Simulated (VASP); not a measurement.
The system is Si2SnB3.

```xyz
6
Lattice="3.9543 0.0000 0.0000 -1.9772 3.4245 0.0000 0.0000 0.0000 6.4131" Properties=species:S:1:pos:R:3 pbc="T T T"
Si    1.9772    1.1415    4.6541
Si    1.9772    1.1415    1.6887
Sn    0.0000    2.2830    3.4486
B     0.0000    0.0000    3.0998
B     0.0000    0.0000    0.3168
B     0.0000    2.2830    6.0311
```

The cell was generated, and may not be a known phase.

```yaml
Program: VASP 6.6.1
Task: relaxation of cell and atoms
Functional: PBE
Potentials_or_basis: VASP PAW PBE potentials, release 64 (Si, Sn_d, B)
Cutoff: 600 eV
k_mesh: 5 × 5 × 3
Occupations: gaussian, width 0.2 eV
Spin: no spin polarisation
```

At the start: pressure -1.4 GPa; volume 14.47 Å³/atom.

Problem. Where does the relaxation end?

Solution. Over 29 steps the energy falls by 1193.7 meV/atom and the volume is 13.43 Å³/atom (-7.2 %); space group P3m1 (No. 156, to 0.1 Å) before and after.

The path:
```tsv
step	energy change (eV)	largest force (eV/Å)	pressure (GPa)	volume (Å³)
1	0.0000	3.6078	-1.40	86.84
2	-1.1077	3.2132	-3.86	85.24
3	-2.9897	1.3806	0.17	80.33
4	-3.8994	1.8978	1.82	78.82
5	-4.3074	2.6334	4.53	76.97
6	-4.9030	1.7678	-4.07	80.74
7	-5.0734	1.7911	-7.09	82.88
8	-5.4752	1.3921	-11.04	86.98
9	-5.9226	1.2718	-3.52	82.91
10	-5.9349	1.3413	-1.81	82.23
11	-6.2514	1.0247	1.80	79.97
12	-6.4166	0.6675	7.67	76.68
13	-6.5966	0.7756	1.15	80.56
14	-6.6134	0.7730	-1.50	82.41
15	-6.7081	0.7615	-2.24	83.38
16	-6.7587	1.3658	-4.41	86.33
17	-6.7984	0.7940	-3.40	84.79
18	-6.9396	0.5511	-0.44	82.75
19	-7.0014	0.4888	3.90	79.91
20	-7.0716	0.4663	1.28	81.42
21	-7.0836	0.7542	-1.17	82.86
22	-7.0873	0.6764	-0.32	82.35
23	-7.1187	0.4169	-1.96	82.88
24	-7.1194	0.4310	-1.79	82.82
25	-7.1408	0.3362	0.02	81.10
26	-7.1421	0.3843	0.65	80.55
27	-7.1575	0.2095	0.58	80.19
28	-7.1585	0.2125	0.57	80.08
29	-7.1620	0.0638	-0.44	80.60
```

Final structure:
```xyz
6
Lattice="3.1812 0.0000 0.0000 -1.5906 2.7550 0.0000 0.0000 0.0000 9.1966" Properties=species:S:1:pos:R:3 pbc="T T T"
Si    1.5906    0.9183    7.9339
Si    1.5906    0.9183    2.8831
Sn    0.0000    1.8366    5.3143
B     0.0000    0.0000    2.0513
B     0.0000    0.0000    0.3414
B     0.0000    1.8366    9.0660
```

Caveat: the k points lie up to 0.46 Å⁻¹ apart in the final cell, too coarse for converged energies and pressures of a metal; a cell axis changed by over 15 % at a fixed basis, so the end point is rough; an odd number of electrons without spin polarisation forces a metal; a magnetic or distorted state may lie lower; the relaxation stopped at a loose force limit of 0.08 eV/Å, so its end isn't a converged minimum.

Cost: the PBE cell relaxation behind this (6 atoms in its input) took 5.2 min (wall time) on one MPI rank of AMD EPYC 9R45 (Zen 5). The command was `mpirun -np 1 vasp_std > vasp.out`. The host was shared, so the time is rough.
